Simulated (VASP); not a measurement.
# SiO2 in VASP: a series of runs, part 2 of 2

VASP 6.6.1. The steps go on from the part before.

**3. Single point, PBE**

INCAR

```
SYSTEM = SiO2
  ALGO = Normal
  EDIFF = 1E-7
  ENCUT = 520
  GGA = PE
  ISIF = 2
  ISMEAR = -1
  LASPH = .True.
  LCHARG = .False.
  LREAL = Auto
  LWAVE = .False.
  NBANDS = 82
  NELM = 80
  PREC = Accurate
  SIGMA = 0.05
```

KPOINTS

```
k-points
0
Gamma
  2 2 1
  0 0 0
```

POSCAR

```
SiO2
1.0
    5.9206050000      0.0000000000      0.0000000000
    0.0000000000      5.3368000000      0.0000000000
    0.0000000000      0.0000000000     17.7714160000
Si O
8 16
Direct
    0.0000000000      0.0000000000      0.0562701363
    0.4999995777      0.2500000000      0.0562701363
    0.5241694050      0.0023234897      0.2532550023
    0.0009627394      0.2658709339      0.2367622254
    0.0000000000      0.5000000000      0.0562701363
    0.4999995777      0.7500000000      0.0562701363
    0.5003880516      0.5144281217      0.2411794311
    0.0183089397      0.7437415680      0.2235387433
    1.0149638424     -0.0284627492      0.1535668289
    0.1941017852      0.2500000000      0.0562701363
    0.4893081028      0.0120296807      0.1107621362
    0.8058973703      0.2500000000      0.0562701363
    0.5418027381     -0.1117148853      0.3404005623
    0.6978509798      0.2721106281      0.2208602849
    0.0228017238     -0.0099497826      0.2957333282
    0.3155251870      0.2473392295      0.2426987247
    1.0443358407      0.5037663019      0.1571962527
    0.1941017852      0.7500000000      0.0562701363
    0.5358405095      0.5154961775      0.1125740346
    0.8058973703      0.7500000000      0.0562701363
    0.5531698196      0.6047631539      0.3353756392
    0.6930372825      0.7536913506      0.2206858474
   -0.0168563855      0.5098935692      0.2864487557
    0.2988545934      0.7430670064      0.2330990395
```

Potentials or basis: VASP PAW PBE potentials, release 64 (Si, O).

On the command line:

```console
$ cat potpaw_PBE.64/Si/POTCAR potpaw_PBE.64/O/POTCAR > POTCAR
$ mpirun -np 1 vasp_std > vasp.out
```

OUTCAR:

```text
SYSTEM = SiO2
   EDIFF = 1E-7
   ENCUT = 520
   GGA = PE
   ISIF = 2
   ISMEAR = -1
   LASPH = .True.
   LREAL = Auto
   NELM = 80
   PREC = Accurate

 ion  position               nearest neighbor table
   1  0.000  0.000  0.056-   9 1.74  10 1.76  18 1.76  12 1.76  20 1.76   5 2.67   5 2.67
   2  0.500  0.250  0.056-  11 1.60  19 1.75  10 1.81  12 1.81   6 2.67   6 2.67
   3  0.524  0.002  0.253-  13 1.67  22 1.76  16 1.81  14 1.86  24 1.96  11 2.54   7 2.62   7 2.75

   4  0.001  0.266  0.237-  23 1.58  15 1.81  14 1.82  16 1.87  17 1.92   9 2.16   8 2.56   8 2.80

   5  0.000  0.500  0.056-  10 1.76  18 1.76  12 1.76  20 1.76  17 1.81   1 2.67   1 2.67
   6  0.500  0.750  0.056-  19 1.62  11 1.70  18 1.81  20 1.81   2 2.67   2 2.67
   7  0.500  0.514  0.241-  24 1.71  22 1.75  21 1.77  14 1.78  16 1.80  19 2.30   3 2.62   3 2.75
                             8 3.12
   8  0.018  0.744  0.224-  24 1.67  23 1.69   9 1.74  17 1.75  15 1.84  22 1.93   4 2.56   4 2.80
                             7 3.12
   9  0.015  0.972  0.154-   1 1.74   8 1.74   4 2.16
  10  0.194  0.250  0.056-   1 1.76   5 1.76   2 1.81
  11  0.489  0.012  0.111-   2 1.60   6 1.70   3 2.54
  12  0.806  0.250  0.056-   1 1.76   5 1.76   2 1.81
  13  0.542  0.888  0.340-  21 1.52   3 1.67
  14  0.698  0.272  0.221-   7 1.78   4 1.82   3 1.86
  15  0.023  0.990  0.296-   4 1.81   8 1.84
  16  0.316  0.247  0.243-   7 1.80   3 1.81   4 1.87
  17  0.044  0.504  0.157-   8 1.75   5 1.81   4 1.92
  18  0.194  0.750  0.056-   1 1.76   5 1.76   6 1.81
  19  0.536  0.515  0.113-   6 1.62   2 1.75   7 2.30
  20  0.806  0.750  0.056-   1 1.76   5 1.76   6 1.81
  21  0.553  0.605  0.335-  13 1.52   7 1.77
  22  0.693  0.754  0.221-   7 1.75   3 1.76   8 1.93
  23  0.983  0.510  0.286-   4 1.58   8 1.69
  24  0.299  0.743  0.233-   8 1.67   7 1.71   3 1.96

  LATTYP: Found a simple orthorhombic cell.
 ALAT       =     5.3368000000
 B/A-ratio  =     1.1093923325
 C/A-ratio  =     3.3299760156

  Lattice vectors:
[... 176 lines left out ...]
  Fermi-wavevector in a.u.,A,eV,Ry     =   1.000050  1.889821 13.607192  1.000100
  Thomas-Fermi vector in A             =   2.132381
   LORBIT       =      0    0 simple, 1 ext, 2 COOP (PROOUT), +10 PAW based schemes
   GGA     = PE    functional components
   LHFCALC =     F    Hartree Fock is set to
   AEXX    =    0.0000 exact exchange contribution
   IVDW    =     0    specifies the selected vdW correction
   LEPSILON=     F    determine dielectric tensor
   LRPA    =     F    only Hartree local field effects (RPA)
 non-spin polarized calculation
  energy-cutoff  :      520.00
  volume of cell :      561.52
 maximum number of plane-waves:     15140
 NGX is ok and might be reduce to    48

 number of electron     128.0000005 magnetization

 Free energy of the ion-electron system (eV)
  ---------------------------------------------------
  ext. energy  EPLUGINS =         0.00000000
  ---------------------------------------------------
  free energy    TOTEN  =      -166.42710675 eV

  energy without entropy =     -166.34521325  energy(sigma->0) =     -166.38616000

 E-fermi :  -0.8033     XC(G=0):  -5.1328

 val. band max:       -0.8351839466   @ k =   0.5000   0.5000   0.0000
 cond. band min:      -0.7890668129   @ k =   0.0000   0.5000   0.0000
 fundamental gap:      0.0461171337
 Fermi energy:        -0.8033376237

 k-point     1 :       0.0000    0.0000    0.0000
  band No.  band energies     occupation
      1     -24.8846      2.00000
      2     -23.4056      2.00000
      3     -22.8823      2.00000
      4     -22.8353      2.00000
      5     -22.0174      2.00000
      6     -21.9542      2.00000
[... 305 lines left out ...]
     75       5.5225      0.00000
     76       5.7825      0.00000
 [bands above 76 left out]

------------------------ aborting loop because EDIFF is reached ----------------------------------------

  FORCE on cell =-STRESS in cart. coord.  units (eV):
  Direction    XX          YY          ZZ          XY          YZ          ZX
  --------------------------------------------------------------------------------------
  -------------------------------------------------------------------------------------
  Total       20.1046724      0.6708379      5.8307043      1.4191585     -0.5974164     -2.9804933
  in kB       57.3638822      1.9140757     16.6365225      4.0492298     -1.7045851     -8.5041260
  external PRESSURE =      25.3048268 kB  Pullay stress =       0.0000000 kB

 VOLUME and BASIS-vectors are now :
 -----------------------------------------------------------------------------
  energy-cutoff  :      520.00
  volume of cell :      561.52
      direct lattice vectors                 reciprocal lattice vectors
     5.920605000  0.000000000  0.000000000     0.168901658  0.000000000  0.000000000
     0.000000000  5.336800000  0.000000000     0.000000000  0.187378204  0.000000000
     0.000000000  0.000000000 17.771416000     0.000000000  0.000000000  0.056270136

 POSITION                                       TOTAL-FORCE (eV/Angst)
 -----------------------------------------------------------------------------------
      0.00000      0.00000      1.00000         0.318260     -0.375000      6.327906
      2.96030      1.33420      1.00000         0.202237      2.474397     -0.810637
      3.10340      0.01240      4.50070        -0.817964     -0.658017     -2.032275
      0.00570      1.41890      4.20760         0.732693     -3.610802      0.757835
      0.00000      2.66840      1.00000         0.499623      0.127236      6.237435
      2.96030      4.00260      1.00000        -0.166230      1.150733     -0.617848
[... 16 lines left out ...]
      5.82080      2.72120      5.09060         0.449286      1.051010      1.535625
      1.76940      3.96560      4.14250         3.685194      0.694751     -1.038948
 -----------------------------------------------------------------------------------
    total drift:                                0.009550      0.003347      0.014925

  FREE ENERGIE OF THE ION-ELECTRON SYSTEM (eV)
  ---------------------------------------------------
  free  energy   TOTEN  =      -166.4271067510 eV

  energy  without entropy=     -166.3452132474  energy(sigma->0) =     -166.38616000
```

OSZICAR:

```text
N       E                     dE             d eps       ncg     rms          rms(c)
DAV:   1     0.118527264359E+04    0.11853E+04   -0.59653E+04   672   0.133E+03
DAV:   2    -0.315400393740E+02   -0.12168E+04   -0.11638E+04   886   0.339E+02
DAV:   3    -0.186160923669E+03   -0.15462E+03   -0.15329E+03   784   0.128E+02
[... 26 lines left out ...]
DAV:  30    -0.166427105252E+03   -0.19289E-05   -0.55004E-08   504   0.116E-03    0.796E-04
DAV:  31    -0.166427106243E+03   -0.99061E-06   -0.26371E-08   512   0.458E-04    0.113E-03
DAV:  32    -0.166427106586E+03   -0.34289E-06   -0.16394E-08   464   0.669E-04    0.257E-04
DAV:  33    -0.166427106735E+03   -0.14979E-06   -0.12111E-08   480   0.324E-04    0.368E-04
DAV:  34    -0.166427106751E+03   -0.15523E-07   -0.23136E-09   504   0.166E-04
   1 F= -.16642711E+03 E0= -.16638616E+03  d E =-.818935E-01
```

Run time: 10 min. Hardware: 1 thread of Intel Xeon Platinum 8259CL at 2.50GHz (Skylake/Cascade Lake), shared host; peak memory 0.59 GiB.

Results:

* Free energy: -166.4271 eV
* Largest force: 6.347 eV/Å
* Band gap on the k mesh: 0.05 eV (least direct gap 0.09 eV)

Forces in eV/Å, atoms in the order of the input:
```
Si   0.318 -0.375  6.328
Si   0.202  2.474 -0.811
Si  -0.818 -0.658 -2.032
Si   0.733 -3.611  0.758
Si   0.500  0.127  6.237
Si  -0.166  1.151 -0.618
Si   0.540  0.647  0.424
Si  -1.886  1.798  2.859
O   -0.440  2.671  0.071
O   -1.663  0.365 -3.117
O    0.417 -1.960  0.632
O    2.215 -0.231 -2.643
O   -0.026 -1.003  1.527
O   -1.100 -2.343  1.568
O   -1.879  1.353 -2.975
O    2.258  0.312 -0.032
O   -1.643 -1.841 -1.784
O   -0.993 -0.478 -3.789
O   -2.231 -2.604  0.898
O    2.034  0.344 -3.441
O   -0.570  0.714  0.960
O    0.065  1.402 -1.518
O    0.449  1.051  1.536
O    3.685  0.695 -1.039
```

Caveat: the k points lie up to 0.59 Å⁻¹ apart; the atoms stand as in a frame of molecular dynamics; there is no dipole correction, which matters where the two faces differ; semilocal functionals underestimate gaps, and a narrow one can read as zero.

The gap in the log of VASP goes by the Fermi energy; the results here count the filled bands.